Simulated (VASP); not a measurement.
# Al4FeCo3 (Im-3m) in VASP: single point with r2SCAN

Aim: the single point of Al4FeCo3 with r2SCAN.

All numbers are computed with VASP 6.6.1; they aren't measurements. Logs are shortened: lines on timing, memory, paths and dates and some standing lists are left out, and cuts for length are marked.

## Step 1: The cell of the first run

The structure is cubic, space group Im-3m (No. 229). Conventional cell: a = 5.708 Å, b = 5.708 Å, c = 5.708 Å, α = 90.00°, β = 90.00°, γ = 90.00°. Al (site symmetry -3m) has 2 Fe at 2.47 Å and 6 Co at 2.47 Å and 6 Al at 2.85 Å within 3.3 Å. Within 3.3 Å of Fe (site symmetry m-3m) lie 8 Al at 2.47 Å and 6 Co at 2.85 Å. Co (site symmetry 4/mmm) has 8 Al at 2.47 Å and 2 Fe at 2.85 Å and 4 Co at 2.85 Å within 3.3 Å.

## Step 2: Single point, r2SCAN

Input file POSCAR:

```
Al4FeCo3
1.0
   -2.8541907000      2.8541907000      2.8541907000
    2.8541907000     -2.8541907000      2.8541907000
    2.8541907000      2.8541907000     -2.8541907000
Al Fe Co
4 1 3
Direct
    0.0000000000      0.5000000000      0.0000000000
    0.5000000000      0.5000000000      0.5000000000
    0.0000000000      0.0000000000      0.5000000000
    0.5000000000      0.0000000000      0.0000000000
    0.0000000000      0.0000000000      0.0000000000
    0.5000000000      0.0000000000      0.5000000000
    0.5000000000      0.5000000000      0.0000000000
    0.0000000000      0.5000000000      0.5000000000
```

Input file INCAR.step1:

```
  PREC = Accurate
  ENCUT = 520
  ISMEAR = 0
  SIGMA = 0.1
  LREAL = False
  LASPH = True
  NELM = 60
  NBANDS = 34
  GGA = PE
  ALGO = Normal
  EDIFF = 1E-4
  LWAVE = True
  LCHARG = False
```

Input file INCAR.step2:

```
  PREC = Accurate
  ENCUT = 520
  EDIFF = 1E-6
  ISMEAR = 0
  SIGMA = 0.1
  LREAL = False
  LASPH = True
  NELM = 60
  ALGO = Normal
  ISIF = 2
  LWAVE = False
  LCHARG = False
  METAGGA = R2SCAN
  LMIXTAU = True
  NBANDS = 34
  ISTART = 1
```

Input file KPOINTS:

```
Automatic mesh
0
Gamma
  10 10 10
```

Potentials or basis: VASP PAW PBE potentials, release 64 (Al, Fe, Co).

Started as:

```console
$ cat potpaw_PBE.64/Al/POTCAR potpaw_PBE.64/Fe/POTCAR potpaw_PBE.64/Co/POTCAR > POTCAR
$ cp INCAR.step1 INCAR
$ mpirun -np 1 vasp_std > vasp.out
$ cp INCAR.step2 INCAR
$ mpirun -np 1 vasp_std > vasp.out
```

OUTCAR:

```text
PREC = Accurate
   ENCUT = 520
   EDIFF = 1E-6
   ISMEAR = 0
   LREAL = False
   LASPH = True
   NELM = 60
   ISIF = 2
   METAGGA = R2SCAN
   ISTART = 1

 ion  position               nearest neighbor table
   1  0.000  0.500  0.000-   5 2.47   6 2.47   7 2.47   8 2.47   8 2.47   5 2.47   7 2.47   6 2.47
                             4 2.85   3 2.85   2 2.85   2 2.85   4 2.85   3 2.85
   2  0.500  0.500  0.500-   5 2.47   6 2.47   7 2.47   8 2.47   7 2.47   6 2.47   8 2.47   5 2.47
                             4 2.85   4 2.85   1 2.85   1 2.85   3 2.85   3 2.85
   3  0.000  0.000  0.500-   5 2.47   6 2.47   7 2.47   8 2.47   5 2.47   8 2.47   6 2.47   7 2.47
                             4 2.85   1 2.85   1 2.85   4 2.85   2 2.85   2 2.85
   4  0.500  0.000  0.000-   5 2.47   6 2.47   7 2.47   8 2.47   6 2.47   7 2.47   5 2.47   8 2.47
                             3 2.85   2 2.85   1 2.85   3 2.85   1 2.85   2 2.85
   5  0.000  0.000  0.000-   1 2.47   2 2.47   3 2.47   4 2.47   3 2.47   1 2.47   4 2.47   2 2.47
                             7 2.85   8 2.85   8 2.85   6 2.85   7 2.85   6 2.85
   6  0.500  0.000  0.500-   1 2.47   2 2.47   3 2.47   4 2.47   4 2.47   2 2.47   3 2.47   1 2.47
                             7 2.85   7 2.85   8 2.85   5 2.85   8 2.85   5 2.85
   7  0.500  0.500  0.000-   1 2.47   2 2.47   3 2.47   4 2.47   2 2.47   4 2.47   1 2.47   3 2.47
                             6 2.85   6 2.85   8 2.85   8 2.85   5 2.85   5 2.85
   8  0.000  0.500  0.500-   1 2.47   2 2.47   3 2.47   4 2.47   1 2.47   3 2.47   2 2.47   4 2.47
                             6 2.85   5 2.85   7 2.85   7 2.85   6 2.85   5 2.85

  LATTYP: Found a body centered cubic cell.
 ALAT       =     5.7083814000

  Lattice vectors:

 A1 = (  -2.8541907000,   2.8541907000,   2.8541907000)
 A2 = (   2.8541907000,  -2.8541907000,   2.8541907000)
 A3 = (   2.8541907000,   2.8541907000,  -2.8541907000)

Analysis of symmetry for initial positions (statically):
=====================================================================
 Subroutine PRICEL returns:
 Original cell was already a primitive cell.

 Routine SETGRP: Setting up the symmetry group for a
 body centered cubic supercell.

 Subroutine GETGRP returns: Found 48 space group operations
 (whereof 48 operations were pure point group operations)
 out of a pool of 48 trial point group operations.

The static configuration has the point symmetry O_h .

Analysis of symmetry for dynamics (positions and initial velocities):
=====================================================================
 Subroutine PRICEL returns:
 Original cell was already a primitive cell.

 Routine SETGRP: Setting up the symmetry group for a
 body centered cubic supercell.

 Subroutine GETGRP returns: Found 48 space group operations
 (whereof 48 operations were pure point group operations)
 out of a pool of 48 trial point group operations.

[... 112 lines left out ...]
   EDIFF  = 0.1E-05   stopping-criterion for ELM
   LREAL  =      F    real-space projection
[... 7 lines left out ...]
   TEBEG  =    0.0;   TEEND  =   0.0 temperature during run
   PSTRESS=    0.0 pullay stress
   NELECT =      47.0000    total number of electrons
   NUPDOWN=      -1.0000    fix difference up-down
   EMIN   =  10.00;   EMAX   =-10.00  energy-range for DOS
   EFERMI =   0.00;   METHOD = LEGACY
   ISMEAR =     0;   SIGMA  =   0.10  broadening in eV -4-tet -1-fermi 0-gaus
   EFERMI_NEDOS =   21; number of points for ismear=-14 and -15
   IALGO  =     38    algorithm
   IMIX   =      4    mixing-type and parameters
     AMIX     =   0.40;   BMIX     =  1.00
     AMIX_MAG =   1.60;   BMIX_MAG =  1.00
  volume/ion in A,a.u.               =      11.63        78.45
  Fermi-wavevector in a.u.,A,eV,Ry     =   1.303981  2.464166 23.134876  1.700365
  Thomas-Fermi vector in A             =   2.434947
   LORBIT       =      0    0 simple, 1 ext, 2 COOP (PROOUT), +10 PAW based schemes
   METAGGA = R2SCAN    functional components
   LHFCALC =     F    Hartree Fock is set to
   AEXX    =    0.0000 exact exchange contribution
   IVDW    =     0    specifies the selected vdW correction
   LEPSILON=     F    determine dielectric tensor
   LRPA    =     F    only Hartree local field effects (RPA)
 non-spin polarized calculation
 Gauss-broadening in eV      SIGMA  =   0.10
  energy-cutoff  :      520.00
  volume of cell :       93.01
 maximum number of plane-waves:      2528
 NGX is ok and might be reduce to    40
   NGX = 19   NGY = 19   NGZ = 19

 number of electron      46.9999981 magnetization

 Free energy of the ion-electron system (eV)
  ---------------------------------------------------
  ext. energy  EPLUGINS =         0.00000000
  ---------------------------------------------------
  free energy    TOTEN  =       -84.76229969 eV

  energy without entropy =      -84.75373511  energy(sigma->0) =      -84.75801740

 E-fermi :   9.5590     XC(G=0): -13.2236

 val. band max:        9.5151353535   @ k =  -0.3000   0.3000   0.1000
 cond. band min:       9.5629930416   @ k =   0.5000   0.5000   0.3000
 fundamental gap:      0.0478576882
 Fermi energy:         9.5589875116

 k-point     1 :       0.0000    0.0000    0.0000
  band No.  band energies     occupation
      1      -1.6838      2.00000
      2       4.4378      2.00000
      3       4.4378      2.00000
      4       4.4378      2.00000
      5       6.7941      2.00000
      6       6.7942      2.00000
[... 877 lines left out ...]
     33      15.1681      0.00000
     34      15.6502      0.00000

 [... further k-points ...]
[... 5 lines left out ...]
  --------------------------------------------------------------------------------------
  -------------------------------------------------------------------------------------
  Total       -3.3757344     -3.3757344     -3.3757344     -0.0000000      0.0000000      0.0000000
  in kB      -58.1527029    -58.1527029    -58.1527029     -0.0000000      0.0000000      0.0000000
  external PRESSURE =     -58.1527029 kB  Pullay stress =       0.0000000 kB

 VOLUME and BASIS-vectors are now :
 -----------------------------------------------------------------------------
  energy-cutoff  :      520.00
  volume of cell :       93.01
      direct lattice vectors                 reciprocal lattice vectors
    -2.854190700  2.854190700  2.854190700     0.000000000  0.175181007  0.175181007
     2.854190700 -2.854190700  2.854190700     0.175181007  0.000000000  0.175181007
     2.854190700  2.854190700 -2.854190700     0.175181007  0.175181007  0.000000000

 POSITION                                       TOTAL-FORCE (eV/Angst)
 -----------------------------------------------------------------------------------
      1.42710     -1.42710      1.42710         0.000000     -0.000000     -0.000000
      1.42710      1.42710      1.42710        -0.000000     -0.000000     -0.000000
      1.42710      1.42710     -1.42710         0.000000     -0.000000     -0.000000
     -1.42710      1.42710      1.42710        -0.000000     -0.000000     -0.000000
      0.00000      0.00000      0.00000         0.000000     -0.000000     -0.000000
      0.00000      2.85419      0.00000        -0.000000     -0.000000      0.000000
      0.00000      0.00000      2.85419         0.000000      0.000000      0.000000
      2.85419      0.00000      0.00000        -0.000000      0.000000     -0.000000
 -----------------------------------------------------------------------------------
    total drift:                               -0.000000     -0.000000      0.000000

  FREE ENERGIE OF THE ION-ELECTRON SYSTEM (eV)
  ---------------------------------------------------
  free  energy   TOTEN  =       -84.7622996932 eV

  energy  without entropy=      -84.7537351147  energy(sigma->0) =      -84.75801740
```

OUTCAR.step1:

```text
PREC = Accurate
   ENCUT = 520
   ISMEAR = 0
   LREAL = False
   LASPH = True
[... 1140 lines left out ...]
      0.00000      0.00000      0.00000        -0.000000      0.000000     -0.000000
      0.00000      2.85419      0.00000        -0.000000     -0.000000      0.000000
      0.00000      0.00000      2.85419         0.000000      0.000000     -0.000000
      2.85419      0.00000      0.00000         0.000000      0.000000     -0.000000
 -----------------------------------------------------------------------------------
    total drift:                               -0.000000     -0.000000      0.000000

  FREE ENERGIE OF THE ION-ELECTRON SYSTEM (eV)
  ---------------------------------------------------
  free  energy   TOTEN  =       -48.7736804501 eV

  energy  without entropy=      -48.7621738021  energy(sigma->0) =      -48.76792713
```

Run time: 7.8 min. Hardware: 1 thread of AMD EPYC 9R45 (Zen 5), shared host; peak memory 0.31 GiB.

What came out:

```
Free energy            : -84.7623 eV
Pressure               : -5.8 GPa
Band gap on the k mesh : zero (an odd number of electrons rules out a gap without spin polarisation)
```

Caveat: the cell stands under tension; the PAW data sets were made with another functional, which shifts forces and pressure a little; the run has no spin polarisation.

The gap in the log of VASP goes by the Fermi energy; the results here count the filled bands.